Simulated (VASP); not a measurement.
# LiH (F-43m) in VASP: a series of runs, part 2 of 2

VASP 6.6.1. Earlier steps stand in the parts before.

## 4. Single point, r2SCAN

POSCAR reads:

```
LiH
1.0
    0.0000000000      2.1424227389      2.1424227389
    2.1424227389      0.0000000000      2.1424227389
    2.1424227389      2.1424227389      0.0000000000
Li H
1 1
Direct
    0.7500000000      0.7500000000      0.7500000000
    0.5000000000      0.5000000000      0.5000000000
```

INCAR.step1 reads:

```
SYSTEM = LiH
ALGO     = Normal         ! electronic algorithm
EDIFF    = 1E-4           ! SCF threshold, eV
ENCUT    = 520            ! plane-wave cutoff, eV
GGA      = PE             ! functional
ISMEAR   = 0              ! smearing method
LASPH    = .True.         ! aspherical terms in the spheres
LCHARG   = .False.        ! write CHGCAR
LREAL    = .False.        ! projectors in reciprocal space
LWAVE    = .True.         ! write WAVECAR
NBANDS   = 9              ! bands
NELM     = 100            ! most SCF steps
PREC     = Accurate       ! precision mode
SIGMA    = 0.02           ! smearing width, eV
```

INCAR.step2 reads:

```
SYSTEM = LiH
ALGO     = Normal         ! electronic algorithm
EDIFF    = 1E-7           ! SCF threshold, eV
ENCUT    = 520            ! plane-wave cutoff, eV
ISIF     = 2              ! what is computed and relaxed
ISMEAR   = 0              ! smearing method
ISTART   = 1            
LASPH    = .True.         ! aspherical terms in the spheres
LCHARG   = .False.        ! write CHGCAR
LMIXTAU  = .True.       
LREAL    = .False.        ! projectors in reciprocal space
LWAVE    = .False.        ! write WAVECAR
METAGGA  = R2SCAN         ! meta-GGA
NBANDS   = 9              ! bands
NELM     = 100            ! most SCF steps
PREC     = Accurate       ! precision mode
SIGMA    = 0.02           ! smearing width, eV
```

KPOINTS reads:

```
k-points
0
Gamma
  10 10 10
  0 0 0
```

The run is started by

```sh
$ cat potpaw_PBE.64/Li_sv/POTCAR potpaw_PBE.64/H/POTCAR > POTCAR
$ cp INCAR.step1 INCAR
$ mpirun -np 1 vasp_std > vasp.out
$ cp INCAR.step2 INCAR
$ mpirun -np 1 vasp_std > vasp.out
```

Wall time 28 s (1 thread of Intel Xeon Platinum 8375C at 2.90GHz (Ice Lake), shared host); peak memory 0.13 GiB.

The run converged. Its results:

| Item | Value |
| --- | --- |
| Free energy | -6.7105 eV |
| Band gap on the k mesh | 4.83 eV (least direct gap 5.86 eV) |

Levels at points of the mesh, in eV from the valence-band top:
```tsv
k point	band 1	band 2	band 3	band 4	band 5	band 6	band 7
(0.00, 0.00, 0.00)	-44.68	-3.66	14.19	18.94	18.94	18.94	20.60
(0.50, 0.00, 0.00)	-44.66	-1.03	4.83	16.30	16.30	17.41	19.96
(0.50, 0.50, 0.00)	-44.65	-0.30	7.88	10.82	11.59	11.59	20.06
```

Caveat: the cutoff is under 1.25 times the usual one of these potentials, so pressure, stress and relaxed cells hold a basis-set (Pulay) error; the PAW data sets were made with another functional, which shifts forces and pressure a little. A k mesh can miss the band edges.

## 5. Relaxation of cell and atoms, PBE

This run uses another cell than the first one, of 9.39 Å³/atom.

INCAR reads:

```
PREC     = Accurate       # precision mode
ENCUT    = 600            # plane-wave cutoff, eV
EDIFF    = 1E-7           # SCF threshold, eV
ISMEAR   = 0              # smearing method
SIGMA    = 0.1            # smearing width, eV
LREAL    = False          # projectors in reciprocal space
LASPH    = True           # aspherical terms in the spheres
NELM     = 60             # most SCF steps
ALGO     = Normal         # electronic algorithm
ISIF     = 3              # what is computed and relaxed
LWAVE    = False          # write WAVECAR
LCHARG   = False          # write CHGCAR
GGA      = PE             # functional
IBRION   = 2              # ionic algorithm
NSW      = 90             # ionic steps
EDIFFG   = -0.04          # ionic threshold
```

KPOINTS reads:

```
Automatic mesh
0
Gamma
  8 8 8
```

POSCAR reads:

```
LiH
1.0
    0.0000000000      2.1099375800      2.1099375800
    2.1099375800      0.0000000000      2.1099375800
    2.1099375800      2.1099375800      0.0000000000
Li H
1 1
Direct
    0.2500000000      0.2500000000      0.2500000000
    0.5000000000      0.5000000000      0.5000000000
```

The run is started by

```sh
$ cat potpaw_PBE.64/Li_sv/POTCAR potpaw_PBE.64/H/POTCAR > POTCAR
$ mpirun -np 1 vasp_std > vasp.out
```

It took 12 s on 1 thread of Intel Xeon Platinum 8375C at 2.90GHz (Ice Lake), shared host; peak memory 0.12 GiB.

The run converged. Its results:

- Free energy: -6.0298 eV
- Relaxed volume: 9.80 Å³/atom
- Relaxed cell: a = 3.026 Å, b = 3.026 Å, c = 3.026 Å, α = 60.00°, β = 60.00°, γ = 60.00°
- Space group after relaxing (to 0.1 Å): F-43m (No. 216)
- Energy gained by relaxing: 1.6 meV/atom
- Ionic steps: 3
- Pressure after relaxing: 0.0 GPa
- Band gap on the k mesh: 4.21 eV (least direct gap 5.29 eV)

The path:
```csv
step,energy change (eV),largest force (eV/Å),pressure (GPa),volume (Å³)
1,0.0000,0.0000,1.25,18.79
2,-0.0014,0.0000,0.93,18.99
3,-0.0031,0.0000,0.03,19.59
```

Final structure:
```yaml
crystal:
  lattice:
    - [0.00000, 2.13979, 2.13979]
    - [2.13979, 0.00000, 2.13979]
    - [2.13979, 2.13979, 0.00000]
  atoms:
    - { symbol: Li, position: [0.25000, 0.25000, 0.25000] }
    - { symbol: H, position: [0.50000, 0.50000, 0.50000] }
```

Levels at points of the mesh, in eV from the valence-band top:
| k point | band 1 | band 2 | band 3 | band 4 | band 5 | band 6 |
| --- | --- | --- | --- | --- | --- | --- |
| (0.00, 0.00, 0.00) | -43.34 | -3.72 | 13.13 | 17.34 | 17.34 | 17.34 |
| (0.50, 0.00, 0.00) | -43.32 | -1.08 | 4.21 | 15.11 | 15.11 | 16.13 |
| (0.50, 0.50, 0.00) | -43.31 | -0.36 | 7.20 | 9.99 | 10.76 | 10.76 |

Caveat: the cutoff is under 1.25 times the usual one of these potentials, so pressure, stress and relaxed cells hold a basis-set (Pulay) error. A k mesh can miss the band edges.

## 6. Relaxation of cell and atoms, PBE

INCAR reads:

```
ALGO = Normal ; EDIFF = 1E-7
EDIFFG = -0.01 ; ENCUT = 600
GGA = PE ; IBRION = 2
ISIF = 3 ; ISMEAR = 0
LASPH = T ; LCHARG = F
LREAL = F ; LWAVE = F
NELM = 60 ; NSW = 100
PREC = Accurate ; SIGMA = 0.02
```

KPOINTS reads:

```
k-points
0
Gamma
  10 10 10
```

POSCAR reads:

```
LiH
1.0
    0.0000000000      2.1424227389      2.1424227389
    2.1424227389      0.0000000000      2.1424227389
    2.1424227389      2.1424227389      0.0000000000
Li H
1 1
Direct
    0.7500000000      0.7500000000      0.7500000000
    0.5000000000      0.5000000000      0.5000000000
```

Potentials or basis: VASP PAW PBE potentials, release 64 (Li_sv, H).

The run is started by

```sh
$ cat potpaw_PBE.64/Li_sv/POTCAR potpaw_PBE.64/H/POTCAR > POTCAR
$ mpirun -np 1 vasp_std > vasp.out
```

OUTCAR:

```text
EDIFF = 1E-7
   EDIFFG = -0.01
   ENCUT = 600
   GGA = PE
   IBRION = 2
   ISIF = 3
   ISMEAR = 0
   LASPH = T
   LREAL = F
   NELM = 60
   NSW = 100
   PREC = Accurate

 ion  position               nearest neighbor table
   1  0.750  0.750  0.750-
   2  0.500  0.500  0.500-

  LATTYP: Found a face centered cubic cell.
 ALAT       =     4.2848454778

  Lattice vectors:

 A1 = (   0.0000000000,   2.1424227389,   2.1424227389)
 A2 = (   2.1424227389,   0.0000000000,   2.1424227389)
 A3 = (   2.1424227389,   2.1424227389,   0.0000000000)
[... 402 lines left out ...]

  FORCE on cell =-STRESS in cart. coord.  units (eV):
  Direction    XX          YY          ZZ          XY          YZ          ZX
  --------------------------------------------------------------------------------------
  -------------------------------------------------------------------------------------
  Total       -0.0103119     -0.0103119     -0.0103119      0.0000000      0.0000000     -0.0000000
  in kB       -0.8400470     -0.8400470     -0.8400470      0.0000000      0.0000000     -0.0000000
  external PRESSURE =      -0.8400470 kB  Pullay stress =       0.0000000 kB

 VOLUME and BASIS-vectors are now :
 -----------------------------------------------------------------------------
  energy-cutoff  :      600.00
  volume of cell :       19.67
      direct lattice vectors                 reciprocal lattice vectors
     0.000000000  2.142422739  2.142422739    -0.233380645  0.233380645  0.233380645
     2.142422739  0.000000000  2.142422739     0.233380645 -0.233380645  0.233380645
     2.142422739  2.142422739  0.000000000     0.233380645  0.233380645 -0.233380645

 POSITION                                       TOTAL-FORCE (eV/Angst)
 -----------------------------------------------------------------------------------
      3.21363      3.21363      3.21363        -0.000000     -0.000000      0.000000
      2.14242      2.14242      2.14242         0.000000      0.000000     -0.000000
 -----------------------------------------------------------------------------------
    total drift:                                0.000000      0.000000      0.000000

  FREE ENERGIE OF THE ION-ELECTRON SYSTEM (eV)
  ---------------------------------------------------
  free  energy   TOTEN  =        -6.0307999412 eV

  energy  without entropy=       -6.0307999412  energy(sigma->0) =       -6.03079994

 reached required accuracy - stopping structural energy minimisation
```

OSZICAR:

```text
N       E                     dE             d eps       ncg     rms          rms(c)
DAV:   1     0.190187428258E+01    0.19019E+01   -0.23783E+03   564   0.679E+02
DAV:   2    -0.572410060471E+01   -0.76260E+01   -0.76260E+01   792   0.613E+01
DAV:   3    -0.632982316933E+01   -0.60572E+00   -0.60572E+00   690   0.240E+01
DAV:   4    -0.637459744606E+01   -0.44774E-01   -0.44774E-01   792   0.368E+00
DAV:   5    -0.637471845499E+01   -0.12101E-03   -0.12101E-03   630   0.265E-01    0.332E+00
DAV:   6    -0.610183232244E+01    0.27289E+00   -0.26766E-01   582   0.215E+00    0.162E+00
DAV:   7    -0.602526155003E+01    0.76571E-01   -0.30258E-01   624   0.256E+00    0.287E-01
DAV:   8    -0.603078250940E+01   -0.55210E-02   -0.12981E-02   678   0.850E-01    0.489E-02
DAV:   9    -0.603080221561E+01   -0.19706E-04   -0.30726E-04   852   0.121E-01    0.148E-02
DAV:  10    -0.603080060770E+01    0.16079E-05   -0.67299E-06   618   0.245E-02    0.488E-03
DAV:  11    -0.603079997896E+01    0.62875E-06   -0.27245E-06   726   0.989E-03    0.144E-03
DAV:  12    -0.603079994121E+01    0.37747E-07   -0.12366E-07   600   0.362E-03
   1 F= -.60307999E+01 E0= -.60307999E+01  d E =-.603080E+01
```

Run time: 6.8 s. Hardware: 1 thread of Intel Xeon Platinum 8375C at 2.90GHz (Ice Lake), shared host; peak memory 0.13 GiB.

What came out:

- Free energy: -6.0308 eV
- Pressure after relaxing: -0.1 GPa
- Band gap on the k mesh: 4.25 eV (least direct gap 5.28 eV)

Final structure:
```xyz
2
Lattice="0.0000 2.1424 2.1424 2.1424 0.0000 2.1424 2.1424 2.1424 0.0000" Properties=species:S:1:pos:R:3 pbc="T T T"
Li    3.2136    3.2136    3.2136
H     2.1424    2.1424    2.1424
```

Caveat: the cutoff is under 1.25 times the usual one of these potentials, so pressure, stress and relaxed cells hold a basis-set (Pulay) error; the relaxation stopped at its first step, so nothing moved. A k mesh can miss the band edges.

## 7. The runs side by side

| task | level | cell | k mesh | cutoff (eV) | smearing | gap on the mesh (eV) | pressure (GPa) |
| --- | --- | --- | --- | --- | --- | --- | --- |
| single point | PBE | a = 3.030 Å, angles 60.0°, 2 atoms | 10 × 10 × 10 | 520 | gaussian 0.02 eV | 4.25 | - |
| single point | PBEsol | a = 3.030 Å, angles 60.0°, 2 atoms | 10 × 10 × 10 | 520 | gaussian 0.02 eV | 4.03 | - |
| single point | r2SCAN | a = 3.030 Å, angles 60.0°, 2 atoms | 10 × 10 × 10 | 520 | gaussian 0.02 eV | 4.83 | - |
| relaxation of cell and atoms | PBE | relaxed from a = 2.984 Å, angles 60.0°, 2 atoms | 8 × 8 × 8 | 600 | gaussian 0.1 eV | 4.21 | 0.0 |
| relaxation of cell and atoms | PBE | relaxed from a = 3.030 Å, angles 60.0°, 2 atoms | 10 × 10 × 10 | 600 | gaussian 0.02 eV | 4.25 | -0.1 |

Alike in all rows: potentials or basis VASP PAW PBE potentials, release 64 (Li_sv, H); no spin polarisation.

On the cell as given the gap runs from 4.03 eV (PBEsol) to 4.83 eV (r2SCAN).

Caveats: the cutoff is under 1.25 times the usual one of these potentials, so pressure, stress and relaxed cells hold a basis-set (Pulay) error; the PAW data sets were made with another functional, which shifts forces and pressure a little (at least some runs); the relaxation stopped at its first step, so nothing moved (at least some runs).

Absolute energies hang on the potentials; compare differences alone.
